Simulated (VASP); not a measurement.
A run of VASP 6.6.1:

File INCAR:

```
SYSTEM = CoO
PREC = Accurate ; ENCUT = 600
EDIFF = 1E-6 ; ISMEAR = 1
SIGMA = 0.1 ; LREAL = .False.
LASPH = .True. ; NELM = 200
ALGO = Normal ; ISIF = 2
LWAVE = .False. ; LCHARG = .False.
ISPIN = 2 ; MAGMOM = 2.5 0
LORBIT = 11 ; LMAXMIX = 4
LDAU = .True. ; LDAUTYPE = 2
LDAUL = 2 -1 ; LDAUU = 6 0
LDAUJ = 0 0 ; LDAUPRINT = 1
GGA = PE ; NBANDS = 18
GGA_COMPAT = .False.
```

Contents of KPOINTS:

```
Automatic mesh
0
Gamma
  10 10 10
  0 0 0
```

POSCAR

```
CoO
1.0
    1.5054695585      0.8691832549      2.4399270000
   -1.5054695585      0.8691832549      2.4399270000
    0.0000000000     -1.7383665098      2.4399270000
Co O
1 1
Direct
    0.0000000000      0.0000000000      0.0000000000
    0.5000000000      0.5000000000      0.5000000000
```

Potentials or basis: VASP PAW PBE potentials, release 64 (Co, O).

Command:

```bash
$ cat potpaw_PBE.64/Co/POTCAR potpaw_PBE.64/O/POTCAR > POTCAR
$ mpirun -np 1 vasp_std > vasp.out
```

Hardware: 1 thread of Intel(R) Xeon(R) Processor (Emerald Rapids) (shared host).

Task: How long does it take, and how much memory?

Result: Run time: 89 s on 1 thread of Intel(R) Xeon(R) Processor (Emerald Rapids) (shared host), peak memory 0.21 GiB. Counts: scf iterations 21, k points 116.
